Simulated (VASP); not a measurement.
# BaB3 (Pm-3m) in VASP: notebook, part 2 of 2

VASP 6.6.1. Earlier steps stand in the parts before.

### Step 4. Single point, PBE

This run uses another cell than the first one, of 17.02 Å³/atom.

The input, INCAR:

```
SYSTEM = BaB3
PREC = Accurate
ENCUT = 500
EDIFF = 1E-6
ISMEAR = 0
SIGMA = 0.1
LREAL = .False.
LASPH = .True.
NELM = 120
ALGO = Normal
ISIF = 2
LWAVE = .False.
LCHARG = .True.
GGA = PE
LELF = .True.
LVHAR = .True.
NBANDS = 18
GGA_COMPAT = .False.
```

The input, KPOINTS:

```
Automatic mesh
0
Gamma
  12 12 12
  0 0 0
```

The input, POSCAR:

```
BaB3
1.0
    4.0832329929      0.0000000000      0.0000000000
    0.0000000000      4.0832329929      0.0000000000
    0.0000000000      0.0000000000      4.0832329929
Ba B
1 3
Direct
    0.0000000000      0.0000000000      0.0000000000
    0.0000000000      0.5000000000      0.5000000000
    0.5000000000      0.0000000000      0.5000000000
    0.5000000000      0.5000000000      0.0000000000
```

Potentials or basis: VASP PAW PBE potentials, release 64 (Ba_sv, B).

Started as:

```
cat potpaw_PBE.64/Ba_sv/POTCAR potpaw_PBE.64/B/POTCAR > POTCAR
mpirun -np 1 vasp_std > vasp.out
```

OUTCAR:

```text
SYSTEM = BaB3
   PREC = Accurate
   ENCUT = 500
   EDIFF = 1E-6
   ISMEAR = 0
   LREAL = .False.
   LASPH = .True.
   NELM = 120
   ISIF = 2
   GGA = PE

 ion  position               nearest neighbor table
   1  0.000  0.000  0.000-   2 2.89   3 2.89   4 2.89   2 2.89   3 2.89   2 2.89   4 2.89   2 2.89
                             3 2.89   4 2.89   3 2.89   4 2.89
   2  0.000  0.500  0.500-   1 2.89   1 2.89   1 2.89   1 2.89
   3  0.500  0.000  0.500-   1 2.89   1 2.89   1 2.89   1 2.89
   4  0.500  0.500  0.000-   1 2.89   1 2.89   1 2.89   1 2.89

[... 705 lines left out ...]
  --------------------------------------------------------------------------------------
  -------------------------------------------------------------------------------------
  Total        0.4580055      0.4580055      0.4580055     -0.0000000      0.0000000     -0.0000000
  in kB       10.7787601     10.7787601     10.7787601     -0.0000000      0.0000000     -0.0000000
  external PRESSURE =      10.7787601 kB  Pullay stress =       0.0000000 kB

 VOLUME and BASIS-vectors are now :
 -----------------------------------------------------------------------------
  energy-cutoff  :      500.00
  volume of cell :       68.08
      direct lattice vectors                 reciprocal lattice vectors
     4.083232993  0.000000000  0.000000000     0.244903977  0.000000000  0.000000000
     0.000000000  4.083232993  0.000000000     0.000000000  0.244903977  0.000000000
     0.000000000  0.000000000  4.083232993     0.000000000  0.000000000  0.244903977

 POSITION                                       TOTAL-FORCE (eV/Angst)
 -----------------------------------------------------------------------------------
      0.00000      0.00000      0.00000         0.000000      0.000000      0.000000
      0.00000      2.04162      2.04162         0.000000      0.000000      0.000000
      2.04162      0.00000      2.04162         0.000000      0.000000      0.000000
      2.04162      2.04162      0.00000         0.000000      0.000000      0.000000
 -----------------------------------------------------------------------------------
    total drift:                                0.000000      0.000000     -0.000000

  FREE ENERGIE OF THE ION-ELECTRON SYSTEM (eV)
  ---------------------------------------------------
  free  energy   TOTEN  =       -12.7128228398 eV

  energy  without entropy=      -12.6899959605  energy(sigma->0) =      -12.70140940
```

OSZICAR:

```text
N       E                     dE             d eps       ncg     rms          rms(c)
DAV:   1     0.649132414935E+02    0.64913E+02   -0.78204E+03  3024   0.874E+02
DAV:   2    -0.871520566551E+01   -0.73628E+02   -0.70013E+02  4122   0.160E+02
DAV:   3    -0.128084986649E+02   -0.40933E+01   -0.40360E+01  3978   0.336E+01
DAV:   4    -0.128906884665E+02   -0.82190E-01   -0.81970E-01  3992   0.459E+00
DAV:   5    -0.128931833040E+02   -0.24948E-02   -0.24944E-02  4230   0.588E-01    0.966E+00
DAV:   6    -0.127439456698E+02    0.14924E+00   -0.18949E-01  3774   0.181E+00    0.544E+00
DAV:   7    -0.127146371773E+02    0.29308E-01   -0.14315E-01  3920   0.178E+00    0.719E-01
DAV:   8    -0.127127628615E+02    0.18743E-02   -0.17174E-02  3422   0.787E-01    0.621E-02
DAV:   9    -0.127127992578E+02   -0.36396E-04   -0.61657E-04  3608   0.175E-01    0.340E-02
DAV:  10    -0.127128282077E+02   -0.28950E-04   -0.78700E-05  3594   0.563E-02    0.135E-02
DAV:  11    -0.127128230647E+02    0.51430E-05   -0.19870E-05  3580   0.273E-02    0.754E-03
DAV:  12    -0.127128228398E+02    0.22492E-06   -0.74711E-07  2078   0.599E-03
   1 F= -.12712823E+02 E0= -.12701409E+02  d E =-.228269E-01
```

stdout:

```text
POSCAR found type information on POSCAR BaB
 POSCAR found :  2 types and       4 ions
 scaLAPACK will be used
 LDA part: xc-table for (Slater+PW92), standard interpolation
 POSCAR, INCAR and KPOINTS ok, starting setup
 FFT: planning ... GRIDC
 FFT: planning ... GRID_SOFT
 FFT: planning ... GRID
 WAVECAR not read
 entering main loop
```

Run time: 2.2 min. Hardware: 1 thread of Intel Xeon 8481C, shared host; peak memory 0.23 GiB.

Results:

```yaml
Free_energy: -12.7128 eV
Pressure: 1.1 GPa
Band_gap_on_the_k_mesh: zero (an odd number of electrons rules out a gap without spin polarisation)
```

Levels at points of the mesh, in eV from the Fermi level:
| k point | band 7 | band 8 | band 9 | band 10 | band 11 | band 12 | band 13 | band 14 |
| --- | --- | --- | --- | --- | --- | --- | --- | --- |
| (0.00, 0.00, 0.00) | -3.59 | -0.42 | -0.42 | -0.42 | 2.21 | 2.21 | 2.21 | 5.30 |
| (0.50, 0.00, 0.00) | -2.56 | -1.41 | -1.41 | -0.84 | 1.74 | 1.74 | 2.26 | 2.66 |
| (0.50, 0.50, 0.00) | -3.88 | -2.53 | -0.24 | -0.24 | 0.88 | 1.39 | 2.45 | 2.45 |
| (0.50, 0.50, 0.50) | -5.47 | -3.16 | 0.34 | 0.34 | 0.34 | 4.70 | 4.70 | 4.70 |

Caveat: spin-orbit coupling is left out, which moves the levels of the heavy elements; an odd number of electrons without spin polarisation forces a metal; a magnetic or distorted state may lie lower.

### Step 5. The runs side by side

```csv
task,cell,k mesh,gap on the mesh (eV),pressure (GPa)
single point,"a = 3.821 Å, 4 atoms, atomic positions A",6 × 6 × 6,none,14.3
relaxation of cell and atoms,"relaxed from a = 4.162 Å, 4 atoms, atomic positions B",4 × 4 × 4,-,0.1
single point,"a = 4.083 Å, 4 atoms, atomic positions A",12 × 12 × 12,none,1.1
```

Alike in all rows: level PBE; potentials or basis VASP PAW PBE potentials, release 64 (Ba_sv, B); no spin polarisation; cutoff (eV) 500; smearing gaussian 0.1 eV.

Caveats: some runs use coarse meshes; spin-orbit coupling is left out, which moves the levels of the heavy elements; an odd number of electrons without spin polarisation forces a metal (at least some runs); a magnetic or distorted state may lie lower (at least some runs); the cell stands under pressure (at least some runs); the volume moved by over 15 % at a fixed basis, so the end points are rough (at least some runs); the highest band is partly filled, so the run has too few bands (at least some runs).

Absolute energies hang on the potentials; compare differences alone.
